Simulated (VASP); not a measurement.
# Be2SeO2 (P-6m2) in VASP: a series of runs

Be2SeO2 is run at these levels: PBE; tasks: single point, relaxation of cell and atoms.

Program: VASP 6.6.1. These are calculated values, not measurements. Logs are shortened: lines on timing, memory, paths and dates and some standing lists are left out, and cuts for length are marked.

### 1 The cell of the first run

Symmetry: P-6m2, No. 187, hexagonal system. The conventional cell has a = 2.710 Å, b = 2.710 Å, c = 11.888 Å, α = 90.00°, β = 90.00°, γ = 120.00°. Be (site symmetry 3m) has 3 O at 1.56 Å within 2.1 Å. Se (site symmetry -6m2) has 6 Se at 2.71 Å within 3.6 Å. Within 2.1 Å of O (site symmetry 3m) lie 3 Be at 1.56 Å.

The cell was generated, and may not be a known phase.

### 2 Single point, PBE

Input file INCAR:

```
SYSTEM = Be2SeO2
ALGO = Normal ; EDIFF = 1E-6
ENCUT = 600 ; GGA = PE
GGA_COMPAT = .FALSE. ; ISIF = 2
ISMEAR = 0 ; LASPH = .TRUE.
LCHARG = .FALSE. ; LREAL = .FALSE.
LWAVE = .FALSE. ; NBANDS = 19
NELM = 120 ; PREC = Accurate
SIGMA = 0.1
```

Input file KPOINTS:

```
k-points
0
G
  6 6 2
  0 0 0
```

Input file POSCAR:

```
Be2SeO2
1.0
    2.7096752931      0.0000000000      0.0000000000
   -1.3548376466      2.3466476398      0.0000000000
    0.0000000000      0.0000000000     11.8876333247
Be Se O
2 1 2
Direct
    0.0000000000      0.0000000000      0.3268153287
    0.0000000000      0.0000000000      0.6731846713
    0.0000000000      0.0000000000      0.0000000000
    0.3333333333      0.6666666667      0.6728678180
    0.3333333333      0.6666666667      0.3271321820
```

Potentials or basis: VASP PAW PBE potentials, release 64 (Be, Se, O).

Launch:

```sh
$ cat potpaw_PBE.64/Be/POTCAR potpaw_PBE.64/Se/POTCAR potpaw_PBE.64/O/POTCAR > POTCAR
$ mpirun -np 1 vasp_std > vasp.out
```

OUTCAR:

```text
SYSTEM = Be2SeO2
   EDIFF = 1E-6
   ENCUT = 600
   GGA = PE
   ISIF = 2
   ISMEAR = 0
   LASPH = .TRUE.
   LREAL = .FALSE.
   NELM = 120
   PREC = Accurate

 ion  position               nearest neighbor table
   1  0.000  0.000  0.327-   5 1.56   5 1.56   5 1.56
   2  0.000  0.000  0.673-   4 1.56   4 1.56   4 1.56
   3  0.000  0.000  0.000-
   4  0.333  0.667  0.673-   2 1.56   2 1.56   2 1.56
   5  0.333  0.667  0.327-   1 1.56   1 1.56   1 1.56

  LATTYP: Found a hexagonal cell.
 ALAT       =     2.7096752931
 C/A-ratio  =     4.3871062171

  Lattice vectors:

 A1 = (   2.7096752931,   0.0000000000,   0.0000000000)
 A2 = (  -1.3548376466,   2.3466476398,   0.0000000000)
 A3 = (   0.0000000000,   0.0000000000,  11.8876333247)

Analysis of symmetry for initial positions (statically):
=====================================================================
 Subroutine PRICEL returns:
 Original cell was already a primitive cell.

 Routine SETGRP: Setting up the symmetry group for a
 hexagonal supercell.

 Subroutine GETGRP returns: Found 12 space group operations
 (whereof 12 operations were pure point group operations)
 out of a pool of 24 trial point group operations.

The static configuration has the point symmetry D_3h.

Analysis of symmetry for dynamics (positions and initial velocities):
=====================================================================
 Subroutine PRICEL returns:
 Original cell was already a primitive cell.

 Routine SETGRP: Setting up the symmetry group for a
 hexagonal supercell.

 Subroutine GETGRP returns: Found 12 space group operations
 (whereof 12 operations were pure point group operations)
 out of a pool of 24 trial point group operations.

The dynamic configuration has the point symmetry D_3h.

 Subroutine INISYM returns: Found 12 space group operations
 (whereof 12 operations are pure point group operations),
 and found     1 'primitive' translations

----------------------------------------------------------------------------------------

                                     Primitive cell

  volume of cell :      75.5893

  direct lattice vectors                    reciprocal lattice vectors
     2.709675293  0.000000000  0.000000000     0.369047909  0.213069909  0.000000000
    -1.354837647  2.346647640  0.000000000     0.000000000  0.426139819  0.000000000
     0.000000000  0.000000000 11.887633325     0.000000000  0.000000000  0.084121033

  length of vectors
     2.709675293  2.709675293 11.887633325     0.426139819  0.426139819  0.084121033

  position of ions in fractional coordinates (direct lattice)
     0.000000000  0.000000000  0.326815329
     0.000000000  0.000000000  0.673184671
     0.000000000  0.000000000  0.000000000
     0.333333333  0.666666667  0.672867818
     0.333333333  0.666666667  0.327132182

  ion indices of the primitive-cell ions
   primitive index   ion index
                 1           1
                 2           2
                 3           3
                 4           4
                 5           5

----------------------------------------------------------------------------------------

 KPOINTS: k-points

Automatic generation of k-mesh.
 Grid dimensions read from file:
 generate k-points for:    6    6    2

 Generating k-lattice:

  Cartesian coordinates                     Fractional coordinates (reciprocal lattice)
     0.061507985  0.035511652  0.000000000     0.166666667  0.000000000  0.000000000
     0.000000000  0.071023303  0.000000000     0.000000000  0.166666667  0.000000000
     0.000000000  0.000000000  0.042060517     0.000000000  0.000000000  0.500000000

  Length of vectors
     0.071023303  0.071023303  0.042060517

  Shift w.r.t. Gamma in fractional coordinates (k-lattice)
     0.000000000  0.000000000  0.000000000

 Subroutine IBZKPT returns following result:
 ===========================================

 Found     14 irreducible k-points:

 Following reciprocal coordinates:
            Coordinates               Weight
  0.000000  0.000000  0.000000      1.000000
  0.166667 -0.000000  0.000000      6.000000
  0.333333 -0.000000  0.000000      6.000000
  0.500000  0.000000  0.000000      3.000000
  0.166667  0.166667  0.000000      6.000000
  0.333333  0.166667  0.000000     12.000000
  0.333333  0.333333  0.000000      2.000000
  0.000000  0.000000  0.500000      1.000000
  0.166667 -0.000000  0.500000      6.000000
  0.333333 -0.000000  0.500000      6.000000
  0.500000  0.000000  0.500000      3.000000
  0.166667  0.166667  0.500000      6.000000
  0.333333  0.166667  0.500000     12.000000
  0.333333  0.333333  0.500000      2.000000
   k-points           NKPTS =     14   k-points in BZ     NKDIM =     14   number of bands    NBANDS=     19
   number of dos      NEDOS =    301   number of ions     NIONS =      5
   total plane-waves  NPLWV =  55296
   dimension x,y,z NGX =    24 NGY =   24 NGZ =   96
   dimension x,y,z NGXF=    48 NGYF=   48 NGZF=  192
   ions per type =               2   1   2
   NGX,Y,Z   is equivalent  to a cutoff of  14.72, 14.72, 13.43 a.u.
   NGXF,Y,Z  is equivalent  to a cutoff of  29.45, 29.45, 26.85 a.u.
 SYSTEM =  Be2SeO2
   PREC   = accura    normal or accurate (medium, high low for compatibility)
   ISTART =      0    job   : 0-new  1-cont  2-samecut
   ICHARG =      2    charge: 1-file 2-atom 10-const
   ISPIN  =      1    spin polarized calculation?
   LNONCOLLINEAR =      F non collinear calculations
   LSORBIT =      F    spin-orbit coupling
   LASPH  =      T    aspherical Exc in radial PAW
   ENCUT  =  600.0 eV  44.10 Ry    6.64 a.u.   5.41  5.41 23.74*2*pi/ulx,y,z
   NELM   =    120;   NELMIN=  2; NELMDL= -5     # of ELM steps
   EDIFF  = 0.1E-05   stopping-criterion for ELM
   LREAL  =      F    real-space projection
   EDIFFG = 0.1E-04   stopping-criterion for IOM
   NSW    =      0    number of steps for IOM
   IBRION =     -1    ionic relax: 0-MD 1-quasi-New 2-CG
   NFREE  =      0    steps in history (QN), initial steepest desc. (CG)
   ISIF   =      2    stress and relaxation
   ISYM   =      2    0-nonsym 1-usesym 2-fastsym
   POTIM  = 0.5000    time-step for ionic-motion
   TEBEG  =    0.0;   TEEND  =   0.0 temperature during run
   PSTRESS=    0.0 pullay stress
   NELECT =      22.0000    total number of electrons
   NUPDOWN=      -1.0000    fix difference up-down
   EMIN   =  10.00;   EMAX   =-10.00  energy-range for DOS
   EFERMI =   0.00;   METHOD = LEGACY
   ISMEAR =     0;   SIGMA  =   0.10  broadening in eV -4-tet -1-fermi 0-gaus
   EFERMI_NEDOS =   21; number of points for ismear=-14 and -15
   IALGO  =     38    algorithm
   IMIX   =      4    mixing-type and parameters
     AMIX     =   0.40;   BMIX     =  1.00
     AMIX_MAG =   1.60;   BMIX_MAG =  1.00
  volume/ion in A,a.u.               =      15.12       102.02
  Fermi-wavevector in a.u.,A,eV,Ry     =   1.084915  2.050191 16.014597  1.177040
  Thomas-Fermi vector in A             =   2.221016
   LORBIT       =      0    0 simple, 1 ext, 2 COOP (PROOUT), +10 PAW based schemes
   GGA     = PE    functional components
   LHFCALC =     F    Hartree Fock is set to
   AEXX    =    0.0000 exact exchange contribution
   IVDW    =     0    specifies the selected vdW correction
   LEPSILON=     F    determine dielectric tensor
   LRPA    =     F    only Hartree local field effects (RPA)
 non-spin polarized calculation
 Gauss-broadening in eV      SIGMA  =   0.10
  energy-cutoff  :      600.00
  volume of cell :       75.59
 maximum number of plane-waves:      2568
 NGX is ok and might be reduce to    24

 number of electron      21.9999992 magnetization

 Free energy of the ion-electron system (eV)
  ---------------------------------------------------
  ext. energy  EPLUGINS =         0.00000000
  ---------------------------------------------------
  free energy    TOTEN  =       -30.82094782 eV

  energy without entropy =      -30.80437036  energy(sigma->0) =      -30.81265909

 E-fermi :   0.6814     XC(G=0):  -8.3025

 val. band max:        0.6262755314   @ k =   0.3333   0.1667   0.0000
 cond. band min:       0.7471282500   @ k =   0.5000   0.0000   0.5000
 fundamental gap:      0.1208527186
 Fermi energy:         0.6813884960

 k-point     1 :       0.0000    0.0000    0.0000
  band No.  band energies     occupation
      1     -17.2664      2.00000
      2     -17.2523      2.00000
      3     -14.9108      2.00000
      4      -3.4932      2.00000
      5      -3.0252      2.00000
      6      -2.3649      2.00000
[... 11 lines left out ...]
     18      14.8104      0.00000
     19      15.0235      0.00000

 k-point     2 :       0.1667   -0.0000    0.0000
  band No.  band energies     occupation
      1     -17.0663      2.00000
      2     -17.0539      2.00000
      3     -14.2203      2.00000
      4      -2.8867      2.00000
      5      -2.5626      2.00000
      6      -1.9632      2.00000
[... 11 lines left out ...]
     18      13.0208      0.00000
     19      13.9524      0.00000

 k-point     3 :       0.3333   -0.0000    0.0000
  band No.  band energies     occupation
      1     -16.6192      2.00000
      2     -16.6106      2.00000
      3     -12.2509      2.00000
      4      -3.8289      2.00000
      5      -3.8008      2.00000
      6      -2.4531      2.00000
[... 11 lines left out ...]
     18      11.1005      0.00000
     19      12.2086      0.00000

 k-point     4 :       0.5000    0.0000    0.0000
  band No.  band energies     occupation
      1     -16.3657      2.00000
      2     -16.3594      2.00000
      3     -10.3096      2.00000
      4      -5.7136      2.00000
      5      -4.6795      2.00000
      6      -4.6493      2.00000
[... 187 lines left out ...]
     18      12.4962      0.00000
     19      13.6108      0.00000

 k-point    13 :       0.3333    0.1667    0.5000
  band No.  band energies     occupation
      1     -16.3651      2.00000
      2     -16.3587      2.00000
      3     -10.5955      2.00000
      4      -4.4785      2.00000
      5      -4.4529      2.00000
      6      -4.2330      2.00000
[... 11 lines left out ...]
     18      12.9056      0.00000
     19      13.4573      0.00000

 k-point    14 :       0.3333    0.3333    0.5000
  band No.  band energies     occupation
      1     -16.2282      2.00000
      2     -16.2228      2.00000
      3      -9.3824      2.00000
      4      -4.6816      2.00000
      5      -4.6648      2.00000
      6      -3.5283      2.00000
[... 11 lines left out ...]
     18      12.7919      0.00000
     19      12.8372      0.00000

------------------------ aborting loop because EDIFF is reached ----------------------------------------

  FORCE on cell =-STRESS in cart. coord.  units (eV):
  Direction    XX          YY          ZZ          XY          YZ          ZX
  --------------------------------------------------------------------------------------
  -------------------------------------------------------------------------------------
  Total       -0.0028856     -0.0028856      0.0305885      0.0000000      0.0000000     -0.0000000
  in kB       -0.0611620     -0.0611620      0.6483471      0.0000000      0.0000000     -0.0000000
  external PRESSURE =       0.1753410 kB  Pullay stress =       0.0000000 kB

 VOLUME and BASIS-vectors are now :
 -----------------------------------------------------------------------------
  energy-cutoff  :      600.00
  volume of cell :       75.59
      direct lattice vectors                 reciprocal lattice vectors
     2.709675293  0.000000000  0.000000000     0.369047909  0.213069909  0.000000000
    -1.354837647  2.346647640  0.000000000     0.000000000  0.426139819  0.000000000
     0.000000000  0.000000000 11.887633325     0.000000000  0.000000000  0.084121033

 POSITION                                       TOTAL-FORCE (eV/Angst)
 -----------------------------------------------------------------------------------
      0.00000      0.00000      3.88506        -0.000000      0.000000      0.003217
      0.00000      0.00000      8.00257         0.000000      0.000000     -0.003217
      0.00000      0.00000      0.00000        -0.000000      0.000000      0.000000
     -0.00000      1.56443      7.99881         0.000000      0.000000      0.003277
     -0.00000      1.56443      3.88883        -0.000000      0.000000     -0.003277
 -----------------------------------------------------------------------------------
    total drift:                               -0.000002      0.000001     -0.000000

  FREE ENERGIE OF THE ION-ELECTRON SYSTEM (eV)
  ---------------------------------------------------
  free  energy   TOTEN  =       -30.8209478222 eV

  energy  without entropy=      -30.8043703624  energy(sigma->0) =      -30.81265909
```

Run time: 32 s. Hardware: 1 thread of Intel Xeon 8481C, shared host; peak memory 0.22 GiB.

What came out:

| Property | Result |
| --- | --- |
| Free energy | -30.8209 eV |
| Pressure | 0.0 GPa |
| Largest force | 0.003 eV/Å |
| Band gap on the k mesh | zero (bands 11 and 12 overlap by 4.54 eV) |

Forces on the atoms (eV/Å):
```
Be   0.000  0.000  0.003
Be   0.000  0.000 -0.003
Se   0.000  0.000  0.000
O    0.000  0.000  0.003
O    0.000  0.000 -0.003
```

Caveat: the k points lie up to 0.45 Å⁻¹ apart, too coarse for converged energies and pressures of a metal.

(Part 1 of 3 ends here.)

The gap in the log of VASP goes by the Fermi energy; the results here count the filled bands.